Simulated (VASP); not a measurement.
Here is a VASP 6.6.1 calculation.

Contents of INCAR:

```
SYSTEM = LiReS4O2
PREC = Accurate
ENCUT = 650
EDIFF = 1E-6
ISMEAR = -1
SIGMA = 0.05
LREAL = .False.
LASPH = .True.
NELM = 120
ALGO = Normal
ISIF = 2
LWAVE = .False.
LCHARG = .False.
GGA = PE
NBANDS = 60
GGA_COMPAT = .False.
```

File KPOINTS:

```
Automatic mesh
0
Gamma
  3 3 2
  0 0 0
```

POSCAR

```
LiReS4O2
1.0
    5.5042730000      0.0096890000     -0.0080390000
    0.0096890000      5.4948390000      0.0013230000
   -0.0151020000      0.0024860000     10.3004040000
Re S O Li
2 8 4 2
Direct
    0.9835501238      0.5090325290      0.7842277166
    0.5241568523      0.0167029038      0.2106505336
    0.1783283939      0.2610234462      0.2636220140
    0.3023497932      0.7672730248      0.7320163838
    0.7952373403      0.7115446080      0.2541766847
    0.7181261645      0.2108731175      0.7426570871
    0.1655080646      0.3092358767      0.5889125708
    0.3205832821      0.8263400130      0.4036758093
    0.8259121274      0.7019511984      0.5888642646
    0.6915901973      0.1789172326      0.3925161563
    0.1895347536      0.3166655479      0.8915507315
    0.3223766295      0.8194670464      0.1061974298
    0.8175629191      0.6895305031      0.8879858634
    0.6757736198      0.2076868736      0.1063943486
   -0.0240159055      0.4885474670      0.4050745571
    0.5102787500      1.0220781156      0.5922037545
```

Potentials or basis: VASP PAW PBE potentials, release 64 (Re, S, O, Li_sv).

Launch:

```bash
$ cat potpaw_PBE.64/Re/POTCAR potpaw_PBE.64/S/POTCAR potpaw_PBE.64/O/POTCAR potpaw_PBE.64/Li_sv/POTCAR > POTCAR
$ mpirun -np 1 vasp_std > vasp.out
```

(1) Predict the band gap on the k mesh.

(2) Predict the pressure.

(3) What does it give for the largest force?

Answers

(1) 0.02 eV (least direct gap 0.03 eV).

(2) 0.7 GPa.

(3) 6.618 eV/Å.

Caveat: spin-orbit coupling is left out, which moves the levels of the heavy elements; forces of over 1 eV/Å act on the atoms, so gaps and moduli don't describe the material at rest.

Run time: the PBE single point behind this (16 atoms in its input) needed 10 min of wall time on one MPI rank of Intel Xeon Platinum 8259CL (Skylake/Cascade Lake). The host was shared with other jobs, which can slow a run.
